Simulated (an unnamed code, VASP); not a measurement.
# Si2GeN4: VASP beside the unnamed code

INCAR

```
  PREC = Accurate
  ENCUT = 520
  EDIFF = 1E-7
  ISMEAR = -1
  SIGMA = 0.02
  LREAL = F
  LASPH = T
  NELM = 80
  ALGO = Normal
  ISIF = 2
  LWAVE = F
  LCHARG = T
  GGA = PE
  LELF = T
  LVHAR = T
  NBANDS = 55
```

File KPOINTS:

```
regular mesh
0
Gamma
  4 8 4
```

File POSCAR:

```
Si2GeN4
1.0
    7.7779721201      0.0000000000     -0.0185310858
    0.0000000000      2.9603267893      0.0000000000
   -3.9050164357      0.0000000000      6.7048984248
Si Ge N
4 2 8
Direct
    0.4068711814      0.2500000000      0.1699755337
    0.1800000003      0.7500000000      0.7725768120
    0.8199999997      0.2500000000      0.2274231880
    0.5931288186      0.7500000000      0.8300244663
    0.2309246615      0.7500000000      0.4043613951
    0.7690753385      0.2500000000      0.5956386049
    0.6626169322      0.2500000000      0.3239828349
    0.3373830678      0.7500000000      0.6760171651
    0.3035484155      0.2500000000      0.3215971652
    0.3324014495      0.7500000000      0.0308027770
    0.9578947178      0.7500000000      0.2953499890
    0.0421052822      0.2500000000      0.7046500110
    0.6964515845      0.7500000000      0.6784028348
    0.6675985505      0.2500000000      0.9691972230
```

Input for the unnamed code:

```yaml
crystal:
  lattice:
    - [7.7779721201, 0.0, -0.0185310858]
    - [0.0, 2.9603267893, 0.0]
    - [-3.9050164357, 0.0, 6.7048984248]
  atoms:
    - { symbol: Si, position: [0.4068711814, 0.25, 0.1699755337] }
    - { symbol: Si, position: [0.1800000003, 0.75, 0.772576812] }
    - { symbol: Ge, position: [0.2309246615, 0.75, 0.4043613951] }
    - { symbol: Ge, position: [0.7690753385, 0.25, 0.5956386049] }
    - { symbol: Si, position: [0.8199999997, 0.25, 0.227423188] }
    - { symbol: Si, position: [0.5931288186, 0.75, 0.8300244663] }
    - { symbol: "N", position: [0.6626169322, 0.25, 0.3239828349] }
    - { symbol: "N", position: [0.3373830678, 0.75, 0.6760171651] }
    - { symbol: "N", position: [0.3035484155, 0.25, 0.3215971652] }
    - { symbol: "N", position: [0.3324014495, 0.75, 0.030802777] }
    - { symbol: "N", position: [0.9578947178, 0.75, 0.295349989] }
    - { symbol: "N", position: [0.0421052822, 0.25, 0.704650011] }
    - { symbol: "N", position: [0.6964515845, 0.75, 0.6784028348] }
    - { symbol: "N", position: [0.6675985505, 0.25, 0.969197223] }
kpoints:
  mp_grid: { grid: [4, 8, 4] }
  band_path:
    path:
      - [0.0, 0.0, 0.0]
      - [-2.023174517658e-18, -0.5, 2.023174517658e-18]
      - [0.5, -0.5, -0.5]
      - [0.5, 7.189011271492e-35, -0.5]
      - [0.0, 0.0, 0.0]
      - [-1.212621309142e-16, 5.99634187812e-19, -0.5]
      - [-1.212621309142e-16, -0.5, -0.5]
      - [-2.023174517658e-18, -0.5, 2.023174517658e-18]
      - [-0.5, -0.5, 5.777771341196e-17]
      - [-0.5, 5.99634187812e-19, 5.777771341196e-17]
      - [0.0, 0.0, 0.0]
    npoints: 10
hamiltonian:
  xc: pbe
scf:
  occupations: { method: fermi_dirac, width: 0.02 }
  n_extra_bands: 7
output:
  forces: true
  stress: true
  eigenvalues: true
```

Alike in both runs: task single point; functional PBE; k mesh 4 × 8 × 4; occupations fermi-dirac, width 0.02 eV; no spin polarisation.

```csv
,VASP,unnamed code
version,VASP 6.6.1,unnamed code
potentials or method,"VASP PAW PBE potentials, release 64 (Si, Ge_d, N)","plane waves, PAW"
plane-wave cutoff (eV),520,420
valence electrons in the cell,84,84
```

```csv
,VASP,unnamed code,unnamed code less VASP
gap on the k mesh at the Fermi level (eV),3.77,3.76,-0.015
pressure (GPa),5.5,6.0,+0.42
rms of the force components (eV/Å),0.038,0.047,+0.0099
```

Run times:

- unnamed code: 34 s of wall time on 1 NVIDIA H100 GPU, with 2 threads of an AMD EPYC 7R13 (Zen 3).

Each time is that of a single run on a host shared with other jobs, which can slow it. A time includes anything else that the run computed. The unnamed code was a development build. These times show the scale of the cost.
